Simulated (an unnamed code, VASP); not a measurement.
Two plane-wave programs on Pd3I

```
I Pd
1.0
    -2.14695    2.14695    3.87591
     2.14695   -2.14695    3.87591
     2.14695    2.14695   -3.87591
I Pd
1 3
Direct
  0.99574 0.99675 0.99153
  0.50205 0.50233 0.00109
  0.24364 0.73399 0.48393
  0.74768 0.25410 0.50393
```

Change from the starting cell: atoms moved at random, drawn with an rms of 0.05 Å.

Alike in both runs: task single point; functional PBE; k mesh 9 × 9 × 9; occupations fermi-dirac, width 0.05 eV; no spin polarisation.

|  | VASP | unnamed code |
| --- | --- | --- |
| version | VASP 6.6.1 | unnamed code |
| potentials or method | VASP PAW PBE potentials, release 64 (I, Pd) | unnamed-code PAW |
| plane-wave cutoff (eV) | 520 | 420 |
| valence electrons in the cell | 37 | 71 |

```tsv
	VASP	unnamed code	unnamed code less VASP
gap on the k mesh at the Fermi level (eV)	none	none	-
pressure (GPa)	-0.3	-0.1	+0.15
traceless stress, the component that is largest in VASP (GPa)	-0.21	-0.21	+0.005
rms of the force components (eV/Å)	0.097	0.097	+0.0006
```

Atom by atom the forces differ by 0.001 eV/Å (rms over components). A gap of «none» marks a metal or a gap that the smearing closes. With one functional, cell and mesh, what is left measures potentials, basis and numerics. VASP's potentials hold 37 valence electrons a cell and the unnamed code's 71, so a difference there can come from the potentials and not from the codes.

Spin-orbit coupling is off throughout.

Cost of the runs:

- unnamed code: 46 s of wall time on 2 threads of an Arm Neoverse V2, started by `dft run input.yaml --threads 2 --pin off --max-ram 5120MiB --backend cpu --events-out ev --progress --plain --runs-dir out`.

Each time is that of a single run on a host shared with other jobs, which can slow it. A time includes anything else that the run computed. The unnamed code was a development build. These times show the scale of the cost.
